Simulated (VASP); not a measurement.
# ZnS (F-43m) in VASP: vibrations by perturbation theory with PBEsol

Aim: the vibrations by perturbation theory of ZnS with PBEsol.

Everything below comes from runs of VASP 6.6.1. Logs are shortened: lines on timing, memory, paths and dates and some standing lists are left out, and cuts for length are marked.

## 1. The cell of the first run

It takes space group F-43m (No. 216, cubic). The conventional cell has a = 5.404 Å, b = 5.404 Å, c = 5.404 Å, α = 90.00°, β = 90.00°, γ = 90.00°. Zn (site symmetry -43m) has 4 S at 2.34 Å within 3.1 Å. S (site symmetry -43m) has 4 Zn at 2.34 Å within 3.1 Å.

## 2. Vibrations by perturbation theory, PBEsol

INCAR

```
PREC = Accurate ; ENCUT = 500
EDIFF = 1E-8 ; ISMEAR = 1
SIGMA = 0.3 ; LREAL = False
LASPH = True ; NELM = 120
ALGO = Normal ; ISIF = 2
LWAVE = False ; LCHARG = False
GGA = PS ; NBANDS = 16
IBRION = 8 ; NSW = 1
GGA_COMPAT = False
```

KPOINTS

```
Automatic mesh
0
Gamma
  6 6 6
```

POSCAR

```
ZnS
1.0
    0.0000000000      2.7020000000      2.7020000000
    2.7020000000      0.0000000000      2.7020000000
    2.7020000000      2.7020000000      0.0000000000
Zn S
1 1
Direct
    0.2500000000      0.2500000000      0.2500000000
    0.0000000000      0.0000000000      0.0000000000
```

Potentials or basis: VASP PAW PBE potentials, release 64 (Zn, S).

Command:

```bash
$ cat potpaw_PBE.64/Zn/POTCAR potpaw_PBE.64/S/POTCAR > POTCAR
$ mpirun -np 1 vasp_std > vasp.out
```

OUTCAR:

```text
PREC = Accurate
   ENCUT = 500
   EDIFF = 1E-8
   ISMEAR = 1
   LREAL = False
   LASPH = True
   NELM = 120
   ISIF = 2
   GGA = PS
   IBRION = 8
   NSW = 1

 ion  position               nearest neighbor table
   1  0.250  0.250  0.250-   2 2.34   2 2.34   2 2.34   2 2.34
   2  0.000  0.000  0.000-   1 2.34   1 2.34   1 2.34   1 2.34

  LATTYP: Found a face centered cubic cell.
 ALAT       =     5.4040000000

  Lattice vectors:

 A1 = (   0.0000000000,   2.7020000000,   2.7020000000)
 A2 = (   2.7020000000,   0.0000000000,   2.7020000000)
 A3 = (   2.7020000000,   2.7020000000,   0.0000000000)

Analysis of symmetry for initial positions (statically):
=====================================================================
 Subroutine PRICEL returns:
 Original cell was already a primitive cell.

 Routine SETGRP: Setting up the symmetry group for a
 face centered cubic supercell.

 Subroutine GETGRP returns: Found 24 space group operations
 (whereof 24 operations were pure point group operations)
 out of a pool of 48 trial point group operations.

The static configuration has the point symmetry T_d .

Analysis of symmetry for dynamics (positions and initial velocities):
=====================================================================
 Subroutine PRICEL returns:
 Original cell was already a primitive cell.

 Routine SETGRP: Setting up the symmetry group for a
 face centered cubic supercell.

 Subroutine GETGRP returns: Found 24 space group operations
 (whereof 24 operations were pure point group operations)
 out of a pool of 48 trial point group operations.

The dynamic configuration has the point symmetry T_d .

 Subroutine INISYM returns: Found 24 space group operations
 (whereof 24 operations are pure point group operations),
 and found     1 'primitive' translations

----------------------------------------------------------------------------------------

                                     Primitive cell

  volume of cell :      39.4535

  direct lattice vectors                    reciprocal lattice vectors
     0.000000000  2.702000000  2.702000000    -0.185048113  0.185048113  0.185048113
     2.702000000  0.000000000  2.702000000     0.185048113 -0.185048113  0.185048113
     2.702000000  2.702000000  0.000000000     0.185048113  0.185048113 -0.185048113

  length of vectors
     3.821205046  3.821205046  3.821205046     0.320512733  0.320512733  0.320512733

  position of ions in fractional coordinates (direct lattice)
     0.250000000  0.250000000  0.250000000
     0.000000000  0.000000000  0.000000000

  ion indices of the primitive-cell ions
   primitive index   ion index
                 1           1
                 2           2

----------------------------------------------------------------------------------------

 KPOINTS: Automatic mesh

Automatic generation of k-mesh.
 Grid dimensions read from file:
 generate k-points for:    6    6    6

 Generating k-lattice:

  Cartesian coordinates                     Fractional coordinates (reciprocal lattice)
    -0.030841352  0.030841352  0.030841352     0.166666667  0.000000000  0.000000000
     0.030841352 -0.030841352  0.030841352     0.000000000  0.166666667  0.000000000
     0.030841352  0.030841352 -0.030841352     0.000000000  0.000000000  0.166666667

  Length of vectors
     0.053418789  0.053418789  0.053418789

  Shift w.r.t. Gamma in fractional coordinates (k-lattice)
     0.000000000  0.000000000  0.000000000

 Subroutine IBZKPT returns following result:
 ===========================================

 Found     16 irreducible k-points:

 Following reciprocal coordinates:
            Coordinates               Weight
  0.000000  0.000000  0.000000      1.000000
  0.166667  0.000000  0.000000      8.000000
  0.333333  0.000000  0.000000      8.000000
  0.500000  0.000000  0.000000      4.000000
  0.166667  0.166667  0.000000      6.000000
  0.333333  0.166667  0.000000     24.000000
[... 8 lines left out ...]
 -0.333333  0.333333  0.166667     24.000000
 -0.333333  0.500000  0.166667     12.000000
   k-points           NKPTS =     16   k-points in BZ     NKDIM =     16   number of bands    NBANDS=     16
   number of dos      NEDOS =    301   number of ions     NIONS =      2
   total plane-waves  NPLWV =  21952
   dimension x,y,z NGX =    28 NGY =   28 NGZ =   28
   dimension x,y,z NGXF=    56 NGYF=   56 NGZF=   56
   ions per type =               1   1
   NGX,Y,Z   is equivalent  to a cutoff of  12.18, 12.18, 12.18 a.u.
   NGXF,Y,Z  is equivalent  to a cutoff of  24.36, 24.36, 24.36 a.u.
 SYSTEM =  unknown system
   PREC   = accura    normal or accurate (medium, high low for compatibility)
   ISTART =      0    job   : 0-new  1-cont  2-samecut
   ICHARG =      2    charge: 1-file 2-atom 10-const
   ISPIN  =      1    spin polarized calculation?
   LNONCOLLINEAR =      F non collinear calculations
   LSORBIT =      F    spin-orbit coupling
   LASPH  =      T    aspherical Exc in radial PAW
   ENCUT  =  500.0 eV  36.75 Ry    6.06 a.u.   6.97  6.97  6.97*2*pi/ulx,y,z
   NELM   =    120;   NELMIN=  2; NELMDL= -5     # of ELM steps
   EDIFF  = 0.1E-07   stopping-criterion for ELM
   LREAL  =      F    real-space projection
   EDIFFG = 0.1E-06   stopping-criterion for IOM
   NSW    =      1    number of steps for IOM
   IBRION =      8    ionic relax: 0-MD 1-quasi-New 2-CG
   NFREE  =      0    steps in history (QN), initial steepest desc. (CG)
   ISIF   =      2    stress and relaxation
   ISYM   =      2    0-nonsym 1-usesym 2-fastsym
   POTIM  = 0.5000    time-step for ionic-motion
   TEBEG  =    0.0;   TEEND  =   0.0 temperature during run
   PSTRESS=    0.0 pullay stress
   NELECT =      18.0000    total number of electrons
   NUPDOWN=      -1.0000    fix difference up-down
   EMIN   =  10.00;   EMAX   =-10.00  energy-range for DOS
   EFERMI =   0.00;   METHOD = LEGACY
   ISMEAR =     1;   SIGMA  =   0.30  broadening in eV -4-tet -1-fermi 0-gaus
   EFERMI_NEDOS =   21; number of points for ismear=-14 and -15
   IALGO  =     38    algorithm
   IMIX   =      4    mixing-type and parameters
     AMIX     =   0.40;   BMIX     =  1.00
     AMIX_MAG =   1.60;   BMIX_MAG =  1.00
  volume/ion in A,a.u.               =      19.73       133.12
  Fermi-wavevector in a.u.,A,eV,Ry     =   1.260290  2.381602 21.610537  1.588330
  Thomas-Fermi vector in A             =   2.393807
   LORBIT       =      0    0 simple, 1 ext, 2 COOP (PROOUT), +10 PAW based schemes
   GGA     = PS    functional components
   LHFCALC =     F    Hartree Fock is set to
   AEXX    =    0.0000 exact exchange contribution
   IVDW    =     0    specifies the selected vdW correction
   LEPSILON=     F    determine dielectric tensor
   LRPA    =     F    only Hartree local field effects (RPA)
 non-spin polarized calculation
 Methfessel and Paxton  Order N= 1 SIGMA  =   0.30
  energy-cutoff  :      500.00
  volume of cell :       39.45
 maximum number of plane-waves:      1018
   NGX = 13   NGY = 13   NGZ = 13

--------------------------------------- Ionic step        1  -------------------------------------------

 number of electron      18.0000000 magnetization

 Free energy of the ion-electron system (eV)
  ---------------------------------------------------
  ext. energy  EPLUGINS =         0.00000000
  ---------------------------------------------------
  free energy    TOTEN  =        -7.57903519 eV

  energy without entropy =       -7.58258339  energy(sigma->0) =       -7.58021793

 E-fermi :   2.0947     XC(G=0):  -9.8488

 val. band max:        2.0155626114   @ k =   0.0000   0.0000   0.0000
 cond. band min:       3.9924244806   @ k =   0.0000   0.0000   0.0000
 fundamental gap:      1.9768618692
 Fermi energy:         2.0947413720

 k-point     1 :       0.0000    0.0000    0.0000
  band No.  band energies     occupation
      1     -11.1393      2.00000
      2      -4.3577      2.00000
      3      -4.3577      2.00000
      4      -4.3577      2.00000
      5      -3.8587      2.00000
      6      -3.8587      2.00000
[... 283 lines left out ...]
      5      -3.8360      2.00000
      6      -3.5013      2.00000
[... 8 lines left out ...]
     15      15.9176      0.00000
     16      16.7472      0.00000

------------------------ aborting loop because EDIFF is reached ----------------------------------------

  FORCE on cell =-STRESS in cart. coord.  units (eV):
  Direction    XX          YY          ZZ          XY          YZ          ZX
  --------------------------------------------------------------------------------------
  -------------------------------------------------------------------------------------
  Total       -0.4424857     -0.4424857     -0.4424857     -0.0000000      0.0000000     -0.0000000
  in kB      -17.9689961    -17.9689961    -17.9689961     -0.0000000      0.0000000     -0.0000000
  external PRESSURE =     -17.9689961 kB  Pullay stress =       0.0000000 kB

 VOLUME and BASIS-vectors are now :
 -----------------------------------------------------------------------------
  energy-cutoff  :      500.00
  volume of cell :       39.45
      direct lattice vectors                 reciprocal lattice vectors
     0.000000000  2.702000000  2.702000000    -0.185048113  0.185048113  0.185048113
     2.702000000  0.000000000  2.702000000     0.185048113 -0.185048113  0.185048113
     2.702000000  2.702000000  0.000000000     0.185048113  0.185048113 -0.185048113

 POSITION                                       TOTAL-FORCE (eV/Angst)
 -----------------------------------------------------------------------------------
      1.35100      1.35100      1.35100         0.000000      0.000000      0.000000
      0.00000      0.00000      0.00000        -0.000000     -0.000000     -0.000000
 -----------------------------------------------------------------------------------
    total drift:                               -0.000000     -0.000000     -0.000000

  FREE ENERGIE OF THE ION-ELECTRON SYSTEM (eV)
  ---------------------------------------------------
  free  energy   TOTEN  =        -7.5790351937 eV

  energy  without entropy=       -7.5825833899  energy(sigma->0) =       -7.58021793

[... ionic steps 2 to 3 ...]

--------------------------------------- Ionic step        4  -------------------------------------------

------------------------ aborting loop because EDIFF is reached ----------------------------------------

[... ionic steps 5 to 6 ...]

--------------------------------------- Ionic step        7  -------------------------------------------

 Free energy of the ion-electron system (eV)
  ---------------------------------------------------
  ---------------------------------------------------
  free energy    TOTEN  =        -0.10489331 eV

  energy without entropy =       -0.10489331

------------------------ aborting loop because EDIFF is reached ----------------------------------------

 INTERNAL STRAIN TENSOR  FOR ION    2  DIRECTION 1   (eV/Angst):
 -----------------------------------------------------------------------------
    -0.02070  0.00000  0.00000
     0.00000  0.02162  5.07563
     0.00000  5.07563  0.02162

 INTERNAL STRAIN TENSOR FOR ION    2 for displacements in x,y,z  (eV/Angst):
          X           Y           Z          XY          YZ          ZX
  --------------------------------------------------------------------------------
  x    -0.00000     0.00000     0.00000     0.00000     5.07563     0.00000
  y    -0.00000     0.00000    -0.00000     0.00000     0.00000     5.07563
  z     0.00000     0.00000    -0.00000     5.07563     0.00000     0.00000

 SECOND DERIVATIVES (NOT SYMMETRIZED)
 ------------------------------------
               1X          1Y          1Z          2X          2Y          2Z
  1X    -5.583933    0.000000    0.000000    5.583933    0.000000    0.000000
  1Y     0.000000   -5.583933    0.000000    0.000000    5.583933    0.000000
  1Z     0.000000    0.000000   -5.583933    0.000000    0.000000    5.583933
  2X     5.576071    0.000000    0.000000   -5.576071    0.000000    0.000000
  2Y     0.000000    5.576071    0.000000    0.000000   -5.576071    0.000000
  2Z     0.000000    0.000000    5.576071    0.000000    0.000000   -5.576071

 Eigenvectors and eigenvalues of the dynamical matrix
 ----------------------------------------------------

   1 f  =    7.960528 THz    50.017470 2PiTHz  265.534618 cm-1    32.922082 meV
             X         Y         Z           dx          dy          dz
      1.351000  1.351000  1.351000     0.000000    0.573883    0.000000
      0.000000  0.000000  0.000000     0.000000   -0.818937    0.000000
[... 21 lines left out ...]
   6 f/i=    0.002635 THz     0.016559 2PiTHz    0.087910 cm-1     0.010899 meV
             X         Y         Z           dx          dy          dz
      1.351000  1.351000  1.351000     0.000000    0.000000    0.818937
      0.000000  0.000000  0.000000     0.000000    0.000000    0.573883

--------------------------------------------------------------------------------------------------------

 ELASTIC MODULI CONTR FROM IONIC RELAXATION (kBar)
 Direction    XX          YY          ZZ          XY          YZ          ZX
 --------------------------------------------------------------------------------
 XX          -0.0000      0.0000      0.0000     -0.0000      0.0000      0.0000
 YY           0.0000     -0.0000      0.0000     -0.0000     -0.0000     -0.0000
 ZZ           0.0000      0.0000     -0.0000      0.0000     -0.0000      0.0000
 XY          -0.0000     -0.0000      0.0000   -187.4696      0.0000      0.0000
 YZ           0.0000     -0.0000     -0.0000      0.0000   -187.4696      0.0000
 ZX           0.0000     -0.0000      0.0000      0.0000      0.0000   -187.4696
 --------------------------------------------------------------------------------
```

It took 73 s on 1 thread of Intel Xeon Platinum 8488C (Sapphire Rapids), shared host; peak memory 0.21 GiB.

Results:

```
Highest phonon frequency at Γ, LO-TO splitting left out : 266 cm⁻¹
```

Phonon frequencies in cm⁻¹ (negative: imaginary):
| q point | frequencies |
| --- | --- |
| (0.000, 0.000, 0.000) | 0 0 0 266 266 266 |

Caveat: the cell stands under pressure or tension, which shifts response properties; the PAW data sets were made with another functional, which shifts forces and pressure a little.
